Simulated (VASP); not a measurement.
La3NO2: single point with PBE

La3NO2:

```
CELL_PARAMETERS angstrom
6.11865 0.00000 0.00000
-3.05933 5.29891 0.00000
0.00000 0.00000 3.67367
ATOMIC_POSITIONS crystal
La 0.50000 0.50000 0.53211
La 0.50000 0.00000 0.53211
La 0.00000 0.50000 0.53211
N 0.00000 0.00000 0.53330
O 0.66667 0.33333 0.03201
O 0.33333 0.66667 0.03201
```

The cell was generated, and may not be a known phase.

| Item | Value |
| --- | --- |
| Program | VASP 6.6.1 |
| Task | single point |
| Functional | PBE |
| Potentials or basis | VASP PAW PBE potentials, release 64 (La, N, O) |
| Cutoff | 600 eV |
| k mesh | 3 × 3 × 4 |
| Occupations | gaussian, width 0.2 eV |
| Spin | no spin polarisation |
| Dipole correction | no |
| Further INCAR settings | ALGO = Normal; EDIFF = 1e-06; NBANDS = 34 |

```json
{
  "Pressure": "0.2 GPa",
  "Largest force": "0.007 eV/Å",
  "Band gap on the k mesh": "zero (bands 25 and 26 overlap by 1.33 eV)"
}
```

Forces on the atoms (eV/Å):
```
La   0.000  0.000  0.000
La   0.000  0.000  0.000
La   0.000  0.000  0.000
N    0.000  0.000 -0.007
O    0.000  0.000  0.004
O    0.000  0.000  0.004
```

Stress tensor (GPa, compression positive):
```
 0.56  0.00  0.00
 0.00  0.56  0.00
 0.00  0.00 -0.54
```

Levels at points of the mesh, in eV from the Fermi level:
```csv
k point,band 22,band 23,band 24,band 25,band 26,band 27,band 28,band 29,band 30,band 31
"(0.00, 0.00, 0.00)",-2.42,-0.96,-0.96,-0.74,-0.74,0.15,1.05,1.26,1.73,1.73
"(0.00, 0.00, 0.50)",-1.31,-0.73,-0.73,-0.51,-0.51,0.83,0.83,0.93,1.28,1.41
```

Wall time 78 s on 1 thread of Intel(R) Xeon(R) Processor (Emerald Rapids) (shared host), peak memory 0.28 GiB.

Caveat: the k points lie up to 0.43 Å⁻¹ apart, too coarse for converged energies and pressures of a metal; spin-orbit coupling is left out, which moves the levels of the heavy elements.
